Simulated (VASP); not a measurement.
## Hg2TeF2: single point with PBE

Hg2TeF2:

```
CELL_PARAMETERS angstrom
-1.86877 3.17825 5.03566
1.86877 -3.17825 5.03566
1.86877 3.17825 -5.03566
ATOMIC_POSITIONS crystal
Hg 0.68335 0.18335 0.50000
Hg 0.31665 0.81665 0.50000
Te 0.00000 0.00000 0.00000
F 0.80207 0.50000 0.30207
F 0.19793 0.50000 0.69793
```

The cell was generated, and may not be a known phase.

```json
{"Program": "VASP 6.6.1", "Task": "single point", "Functional": "PBE", "Potentials or basis": "VASP PAW PBE potentials, release 64 (Hg, Te, F)", "Cutoff": "600 eV", "k mesh": "3 × 3 × 3", "Occupations": "gaussian, width 0.15 eV", "Spin": "no spin polarisation", "Dipole correction": "no", "Further INCAR settings": "ALGO = Normal; EDIFF = 1e-06; NBANDS = 30"}
```

```
Pressure               : 0.1 GPa
Largest force          : 0.010 eV/Å
Band gap on the k mesh : zero (bands 22 and 23 overlap by 0.31 eV)
```

Forces in eV/Å, atoms in the order of the input:
```
Hg   0.000  0.000  0.009
Hg   0.000  0.000 -0.009
Te   0.000  0.000  0.000
F    0.000  0.010  0.000
F    0.000 -0.010  0.000
```

Stress tensor (GPa, compression positive):
```
-0.41  0.00  0.00
 0.00  0.10  0.00
 0.00  0.00  0.61
```

Levels at points of the mesh, in eV from the Fermi level:
| k point | band 18 | band 19 | band 20 | band 21 | band 22 | band 23 | band 24 | band 25 | band 26 | band 27 |
| --- | --- | --- | --- | --- | --- | --- | --- | --- | --- | --- |
| (0.00, 0.00, 0.00) | -4.78 | -4.49 | -3.07 | -1.57 | -0.80 | -0.18 | 2.49 | 3.04 | 3.20 | 7.50 |

Wall time 110 s on 1 thread of Intel(R) Xeon(R) Processor (Emerald Rapids), on a shared host, peak memory 0.36 GiB.

Caveat: the k points lie up to 0.60 Å⁻¹ apart; spin-orbit coupling is left out, which moves the levels of the heavy elements.
